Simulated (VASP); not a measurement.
# Ga4As3P (Cm) in VASP: single point with r2SCAN

Aim: the single point of Ga4As3P with r2SCAN.

All numbers are computed with VASP 6.6.1; they aren't measurements. Logs are shortened: lines on timing, memory, paths and dates and some standing lists are left out, and cuts for length are marked.

### Step 1. The cell of the first run

Symmetry: Cm, No. 8, monoclinic system. The conventional cell has a = 13.159 Å, b = 3.970 Å, c = 6.871 Å, α = 90.00°, β = 100.06°, γ = 90.00°. Within 3.1 Å of P (site symmetry m) lie 4 Ga at 2.37 to 2.40 Å. As (site symmetry m) has 4 Ga at 2.45 to 2.47 Å within 3.2 Å. As (site symmetry m) has 4 Ga at 2.43 to 2.45 Å within 3.2 Å. As (site symmetry m) has 4 Ga at 2.44 to 2.45 Å within 3.2 Å. Ga (site symmetry m) has 2 P at 2.40 Å and 2 As at 2.45 to 2.47 Å within 3.2 Å. Within 3.1 Å of Ga (site symmetry m) lie 1 P at 2.38 Å and 3 As at 2.45 Å. Ga (site symmetry m) has 1 P at 2.37 Å and 3 As at 2.44 Å within 3.1 Å. Within 3.2 Å of Ga (site symmetry m) lie 4 As at 2.43 to 2.45 Å.

### Step 2. Single point, r2SCAN

POSCAR

```
Ga4As3P
1.0
    6.5793167118     -1.9852385558     -0.0017143402
    6.5793167118      1.9852385558     -0.0017143402
   -1.1980027241      0.0000000000      6.7654422102
P As Ga
1 3 4
Direct
   -0.0003193060     -0.0003193060     -0.0003347634
    0.5001899203      0.5001899203      0.5002460192
    0.7492823567      0.7492823567      0.2471277734
    0.2508406886      0.2508406886      0.7529543853
    0.4399528071      0.4399528071      0.8204434584
    0.9386652415      0.9386652415      0.3056574975
    0.1824511645      0.1824511645      0.0613241952
    0.6889371273      0.6889371273      0.5625814343
```

INCAR.step1

```
SYSTEM = Ga4As3P
PREC     = Accurate       ! precision mode
ENCUT    = 520            ! plane-wave cutoff, eV
ISMEAR   = 0              ! smearing method
SIGMA    = 0.01           ! smearing width, eV
LREAL    = .FALSE.        ! projectors in reciprocal space
LASPH    = .TRUE.         ! aspherical terms in the spheres
NELM     = 80             ! most SCF steps
NBANDS   = 46             ! bands
GGA      = PE             ! functional
ALGO     = Normal         ! electronic algorithm
EDIFF    = 1E-4           ! SCF threshold, eV
LWAVE    = .TRUE.         ! write WAVECAR
LCHARG   = .FALSE.        ! write CHGCAR
```

INCAR.step2

```
SYSTEM = Ga4As3P
PREC     = Accurate       ! precision mode
ENCUT    = 520            ! plane-wave cutoff, eV
EDIFF    = 1E-6           ! SCF threshold, eV
ISMEAR   = 0              ! smearing method
SIGMA    = 0.01           ! smearing width, eV
LREAL    = .FALSE.        ! projectors in reciprocal space
LASPH    = .TRUE.         ! aspherical terms in the spheres
NELM     = 80             ! most SCF steps
ALGO     = Normal         ! electronic algorithm
ISIF     = 2              ! what is computed and relaxed
LWAVE    = .FALSE.        ! write WAVECAR
LCHARG   = .FALSE.        ! write CHGCAR
METAGGA  = R2SCAN         ! meta-GGA
LMIXTAU  = .TRUE.       
NBANDS   = 46             ! bands
ISTART   = 1
```

KPOINTS

```
Automatic mesh
0
G
  6 6 4
  0 0 0
```

Potentials or basis: VASP PAW PBE potentials, release 64 (P, As, Ga_d).

Command:

```bash
cat potpaw_PBE.64/P/POTCAR potpaw_PBE.64/As/POTCAR potpaw_PBE.64/Ga_d/POTCAR > POTCAR
cp INCAR.step1 INCAR
mpirun -np 1 vasp_std > vasp.out
cp INCAR.step2 INCAR
mpirun -np 1 vasp_std > vasp.out
```

OUTCAR:

```text
SYSTEM = Ga4As3P
   PREC = Accurate
   ENCUT = 520
   EDIFF = 1E-6
   ISMEAR = 0
   LREAL = .FALSE.
   LASPH = .TRUE.
   NELM = 80
   ISIF = 2
   METAGGA = R2SCAN
   ISTART = 1

 ion  position               nearest neighbor table
   1  1.000  1.000  1.000-   7 2.37   6 2.38   5 2.40   5 2.40
   2  0.500  0.500  0.500-   8 2.45   6 2.45   6 2.45   5 2.47
   3  0.749  0.749  0.247-   8 2.43   7 2.44   7 2.44   6 2.45
   4  0.251  0.251  0.753-   8 2.44   8 2.44   7 2.44   5 2.45
   5  0.440  0.440  0.820-   1 2.40   1 2.40   4 2.45   2 2.47
   6  0.939  0.939  0.306-   1 2.38   2 2.45   2 2.45   3 2.45
   7  0.182  0.182  0.061-   1 2.37   3 2.44   3 2.44   4 2.44
   8  0.689  0.689  0.563-   3 2.43   4 2.44   4 2.44   2 2.45

  LATTYP: Found a base centered monoclinic cell.
 ALAT       =    13.1586338703
 B/A-ratio  =     0.3017393105
 C/A-ratio  =     0.5221433178
 COS(beta)  =    -0.1746207501

  Lattice vectors:

 A1 = (   6.5793167118,  -1.9852385558,  -0.0017143402)
 A2 = (   6.5793167118,   1.9852385558,  -0.0017143402)
 A3 = (  -1.1980027241,   0.0000000000,   6.7654422102)

Analysis of symmetry for initial positions (statically):
=====================================================================
 Subroutine PRICEL returns:
 Original cell was already a primitive cell.

 Routine SETGRP: Setting up the symmetry group for a
 base centered monoclinic supercell.

 Subroutine GETGRP returns: Found  2 space group operations
 (whereof  2 operations were pure point group operations)
 out of a pool of  4 trial point group operations.

The static configuration has the point symmetry C_1h.

Analysis of symmetry for dynamics (positions and initial velocities):
=====================================================================
 Subroutine PRICEL returns:
 Original cell was already a primitive cell.

 Routine SETGRP: Setting up the symmetry group for a
 base centered monoclinic supercell.

 Subroutine GETGRP returns: Found  2 space group operations
 (whereof  2 operations were pure point group operations)
 out of a pool of  4 trial point group operations.

The dynamic configuration has the point symmetry C_1h.

 Subroutine INISYM returns: Found  2 space group operations
 (whereof  2 operations are pure point group operations),
 and found     1 'primitive' translations

----------------------------------------------------------------------------------------

                                     Primitive cell

  volume of cell :     176.7257

  direct lattice vectors                    reciprocal lattice vectors
     6.579316712 -1.985238556 -0.001714340     0.075999240 -0.251858901  0.013457701
     6.579316712  1.985238556 -0.001714340     0.075999240  0.251858901  0.013457701
    -1.198002724  0.000000000  6.765442210     0.000038516  0.000000000  0.147816818

  length of vectors
     6.872305542  6.872305542  6.870692747     0.263419627  0.263419627  0.147816823

  position of ions in fractional coordinates (direct lattice)
     0.999680694  0.999680694  0.999665237
     0.500189920  0.500189920  0.500246019
     0.749282357  0.749282357  0.247127773
     0.250840689  0.250840689  0.752954385
     0.439952807  0.439952807  0.820443458
     0.938665241  0.938665241  0.305657498
     0.182451165  0.182451165  0.061324195
     0.688937127  0.688937127  0.562581434

  ion indices of the primitive-cell ions
   primitive index   ion index
                 1           1
                 2           2
                 3           3
                 4           4
                 5           5
                 6           6
                 7           7
                 8           8

----------------------------------------------------------------------------------------

 KPOINTS: Automatic mesh

Automatic generation of k-mesh.
 Grid dimensions read from file:
 generate k-points for:    6    6    4

 Generating k-lattice:

  Cartesian coordinates                     Fractional coordinates (reciprocal lattice)
     0.012666540 -0.041976483  0.002242950     0.166666667 -0.000000000 -0.000000000
     0.012666540  0.041976483  0.002242950    -0.000000000  0.166666667 -0.000000000
     0.000009629  0.000000000  0.036954205     0.000000000  0.000000000  0.250000000

  Length of vectors
     0.043903271  0.043903271  0.036954206

  Shift w.r.t. Gamma in fractional coordinates (k-lattice)
     0.000000000  0.000000000  0.000000000

 Subroutine IBZKPT returns following result:
 ===========================================

 Found     47 irreducible k-points:

 Following reciprocal coordinates:
            Coordinates               Weight
  0.000000  0.000000  0.000000      1.000000
  0.166667 -0.000000  0.000000      4.000000
  0.333333 -0.000000  0.000000      4.000000
  0.500000  0.000000  0.000000      2.000000
  0.166667  0.166667  0.000000      2.000000
  0.333333  0.166667  0.000000      4.000000
[... 16 lines left out ...]
 -0.333333  0.166667  0.250000      4.000000
 -0.166667  0.166667  0.250000      4.000000
 [... further k-points ...]
   k-points           NKPTS =     47   k-points in BZ     NKDIM =     47   number of bands    NBANDS=     46
   number of dos      NEDOS =    301   number of ions     NIONS =      8
   total plane-waves  NPLWV = 157464
   dimension x,y,z NGX =    54 NGY =   54 NGZ =   54
   dimension x,y,z NGXF=   108 NGYF=  108 NGZF=  108
   ions per type =               1   3   4
   NGX,Y,Z   is equivalent  to a cutoff of  13.06, 13.06, 13.07 a.u.
   NGXF,Y,Z  is equivalent  to a cutoff of  26.13, 26.13, 26.13 a.u.
 SYSTEM =  Ga4As3P
   PREC   = accura    normal or accurate (medium, high low for compatibility)
   ISTART =      1    job   : 0-new  1-cont  2-samecut
   ICHARG =      0    charge: 1-file 2-atom 10-const
   ISPIN  =      1    spin polarized calculation?
   LNONCOLLINEAR =      F non collinear calculations
   LSORBIT =      F    spin-orbit coupling
   LASPH  =      T    aspherical Exc in radial PAW
   ENCUT  =  520.0 eV  38.22 Ry    6.18 a.u.  12.78 12.78 12.77*2*pi/ulx,y,z
   NELM   =     80;   NELMIN=  2; NELMDL=  0     # of ELM steps
   EDIFF  = 0.1E-05   stopping-criterion for ELM
   LREAL  =      F    real-space projection
   EDIFFG = 0.1E-04   stopping-criterion for IOM
   NSW    =      0    number of steps for IOM
   IBRION =     -1    ionic relax: 0-MD 1-quasi-New 2-CG
   NFREE  =      0    steps in history (QN), initial steepest desc. (CG)
   ISIF   =      2    stress and relaxation
   ISYM   =      2    0-nonsym 1-usesym 2-fastsym
   POTIM  = 0.5000    time-step for ionic-motion
   TEBEG  =    0.0;   TEEND  =   0.0 temperature during run
   PSTRESS=    0.0 pullay stress
   NELECT =      72.0000    total number of electrons
   NUPDOWN=      -1.0000    fix difference up-down
   EMIN   =  10.00;   EMAX   =-10.00  energy-range for DOS
   EFERMI =   0.00;   METHOD = LEGACY
   ISMEAR =     0;   SIGMA  =   0.01  broadening in eV -4-tet -1-fermi 0-gaus
   EFERMI_NEDOS =   21; number of points for ismear=-14 and -15
   IALGO  =     38    algorithm
   IMIX   =      4    mixing-type and parameters
     AMIX     =   0.40;   BMIX     =  1.00
     AMIX_MAG =   1.60;   BMIX_MAG =  1.00
  volume/ion in A,a.u.               =      22.09       149.08
  Fermi-wavevector in a.u.,A,eV,Ry     =   1.213629  2.293425 20.039943  1.472894
  Thomas-Fermi vector in A             =   2.349074
   LORBIT       =      0    0 simple, 1 ext, 2 COOP (PROOUT), +10 PAW based schemes
   METAGGA = R2SCAN    functional components
   LHFCALC =     F    Hartree Fock is set to
   AEXX    =    0.0000 exact exchange contribution
   IVDW    =     0    specifies the selected vdW correction
   LEPSILON=     F    determine dielectric tensor
   LRPA    =     F    only Hartree local field effects (RPA)
 non-spin polarized calculation
 Gauss-broadening in eV      SIGMA  =   0.01
  energy-cutoff  :      520.00
  volume of cell :      176.73
 maximum number of plane-waves:      4825
 NGX is ok and might be reduce to    54
   NGX = 25   NGY = 25   NGZ = 25

 number of electron      72.0000002 magnetization

 Free energy of the ion-electron system (eV)
  ---------------------------------------------------
  ext. energy  EPLUGINS =         0.00000000
  ---------------------------------------------------
  free energy    TOTEN  =      -102.57854307 eV

  energy without entropy =     -102.57854307  energy(sigma->0) =     -102.57854307

 E-fermi :   3.9348     XC(G=0): -10.3055

 val. band max:        3.8520353686   @ k =   0.0000   0.0000   0.0000
 cond. band min:       5.0834786299   @ k =   0.0000   0.0000   0.0000
 fundamental gap:      1.2314432613
 Fermi energy:         3.9348278276

 k-point     1 :       0.0000    0.0000    0.0000
  band No.  band energies     occupation
      1     -11.4865      2.00000
      2     -11.4650      2.00000
      3     -11.4315      2.00000
      4     -11.3970      2.00000
      5     -11.3768      2.00000
      6     -11.3465      2.00000
[... 38 lines left out ...]
     45       8.8293      0.00000
     46       8.9684      0.00000

 k-point     2 :       0.1667   -0.0000    0.0000
  band No.  band energies     occupation
      1     -11.4851      2.00000
      2     -11.4660      2.00000
      3     -11.4356      2.00000
      4     -11.4027      2.00000
      5     -11.3722      2.00000
      6     -11.3456      2.00000
[... 38 lines left out ...]
     45       8.5738      0.00000
     46       8.9517      0.00000

 k-point     3 :       0.3333   -0.0000    0.0000
  band No.  band energies     occupation
      1     -11.4871      2.00000
      2     -11.4701      2.00000
      3     -11.4444      2.00000
      4     -11.4188      2.00000
      5     -11.3687      2.00000
      6     -11.3483      2.00000
[... 1018 lines left out ...]
     45       9.6244      0.00000
     46      10.0184      0.00000

 k-point    24 :      -0.1667    0.1667    0.2500
  band No.  band energies     occupation
      1     -11.4884      2.00000
      2     -11.4745      2.00000
      3     -11.4399      2.00000
      4     -11.4198      2.00000
      5     -11.3691      2.00000
      6     -11.3478      2.00000
[... 38 lines left out ...]
     45       9.3716      0.00000
     46       9.9781      0.00000

 [... further k-points ...]
[... 5 lines left out ...]
  --------------------------------------------------------------------------------------
  -------------------------------------------------------------------------------------
  Total        0.0703155      0.0815697      0.0688838      0.0000000      0.0000000      0.0040195
  in kB        0.6374736      0.7395025      0.6244935      0.0000000      0.0000000      0.0364402
  external PRESSURE =       0.6671565 kB  Pullay stress =       0.0000000 kB

 VOLUME and BASIS-vectors are now :
 -----------------------------------------------------------------------------
  energy-cutoff  :      520.00
  volume of cell :      176.73
      direct lattice vectors                 reciprocal lattice vectors
     6.579316712 -1.985238556 -0.001714340     0.075999240 -0.251858901  0.013457701
     6.579316712  1.985238556 -0.001714340     0.075999240  0.251858901  0.013457701
    -1.198002724  0.000000000  6.765442210     0.000038516  0.000000000  0.147816818

 POSITION                                       TOTAL-FORCE (eV/Angst)
 -----------------------------------------------------------------------------------
     11.95683      0.00000      6.75975         0.001841      0.000000      0.003285
      5.98252      0.00000      3.38267        -0.000842      0.000000      0.000259
      9.56347      0.00000      1.66936         0.002002      0.000000      0.000689
      2.39868      0.00000      5.09321         0.002998      0.000000      0.002356
      4.80628      0.00000      5.54915         0.004688      0.000000     -0.000663
     11.98537      0.00000      2.06469        -0.000949      0.000000      0.003704
      2.32734      0.00000      0.41426        -0.003521      0.000000     -0.005210
      8.39150      0.00000      3.80375        -0.006218      0.000000     -0.004420
 -----------------------------------------------------------------------------------
    total drift:                               -0.009752     -0.000000     -0.012019

  FREE ENERGIE OF THE ION-ELECTRON SYSTEM (eV)
  ---------------------------------------------------
  free  energy   TOTEN  =      -102.5785430743 eV

  energy  without entropy=     -102.5785430743  energy(sigma->0) =     -102.57854307
```

Run time: 1.5 h. Hardware: 1 thread of Intel Xeon 8259CL, shared host; peak memory 0.65 GiB.

Results:

```
Free energy            : -102.5785 eV
Pressure               : 0.1 GPa
Largest force          : 0.008 eV/Å
Band gap on the k mesh : 1.23 eV
```

Forces on the atoms (eV/Å):
```
P    0.002  0.000  0.003
As  -0.001  0.000  0.000
As   0.002  0.000  0.001
As   0.003  0.000  0.002
Ga   0.005  0.000 -0.001
Ga  -0.001  0.000  0.004
Ga  -0.004  0.000 -0.005
Ga  -0.006  0.000 -0.004
```

Caveat: the PAW data sets were made with another functional, which shifts forces and pressure a little.
